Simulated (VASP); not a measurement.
Set up this calculation in VASP 6.6.1, as the native input.

* Task: relaxation of cell and atoms
* Functional: PBEsol
* Potentials or basis: VASP PAW PBE potentials, release 64 (Hg_sv_GW, S)
* Cutoff: 550 eV
* k mesh: 9 × 9 × 4
* Occupations: gaussian, width 0.02 eV
* Spin: no spin polarisation
* Dipole correction: no
* Further INCAR settings: ALGO = Normal; EDIFF = 1e-07; IBRION = 2; EDIFFG = -0.005; NSW = 100; ISIF = 3

The structure of HgS lies in POSCAR:

```
HgS
1.0
    4.1450020357      0.0000000000      0.0000000000
   -2.0725010179      3.5896770617      0.0000000000
    0.0000000000      0.0000000000      9.4960000000
Hg S
3 3
Direct
    0.7198000000      0.0000000000      0.6666666667
    0.0000000000      0.7198000000      0.3333333333
    0.2802000000      0.2802000000      0.0000000000
    0.4889000000      0.0000000000      0.1666666667
    0.0000000000      0.4889000000      0.8333333333
    0.5111000000      0.5111000000      0.5000000000
```

The input as run:

INCAR

```
ALGO     = Normal         # electronic algorithm
EDIFF    = 1E-7           # SCF threshold, eV
EDIFFG   = -0.005         # ionic threshold
ENCUT    = 550            # plane-wave cutoff, eV
GGA      = PS             # functional
GGA_COMPAT= False        
IBRION   = 2              # ionic algorithm
ISIF     = 3              # what is computed and relaxed
ISMEAR   = 0              # smearing method
LASPH    = True           # aspherical terms in the spheres
LCHARG   = False          # write CHGCAR
LREAL    = False          # projectors in reciprocal space
LWAVE    = False          # write WAVECAR
NELM     = 120            # most SCF steps
NELMIN   = 4            
NSW      = 100            # ionic steps
PREC     = Accurate       # precision mode
SIGMA    = 0.02           # smearing width, eV
```

KPOINTS

```
k-points
0
Gamma
  9 9 4
```

Potentials or basis: VASP PAW PBE potentials, release 64 (Hg_sv_GW, S).

Launch:

```bash
$ cat potpaw_PBE.64/Hg_sv_GW/POTCAR potpaw_PBE.64/S/POTCAR > POTCAR
$ mpirun -np 1 vasp_std > vasp.out
```

Results of the run:

| Property | Result |
| --- | --- |
| Relaxed volume | 23.25 Å³/atom |
| Relaxed cell | a = 4.139 Å, b = 4.139 Å, c = 9.405 Å, α = 90.00°, β = 90.00°, γ = 120.00° |
| Space group after relaxing (to 0.1 Å) | P3_221 (No. 154) |
| Energy gained by relaxing | 1.3 meV/atom |
| Ionic steps | 22 |
| Pressure after relaxing | 0.0 GPa |
| Largest force after relaxing | 0.004 eV/Å |
| Band gap on the k mesh | 1.28 eV (least direct gap 1.31 eV) |

Caveat: the PAW data sets were made with another functional, which shifts forces and pressure a little; spin-orbit coupling is left out, which moves the levels of the heavy elements.

Run time: 63 min on 1 thread of Intel(R) Xeon(R) Platinum 8559C (Emerald Rapids), with other jobs on the host, peak memory 0.46 GiB.
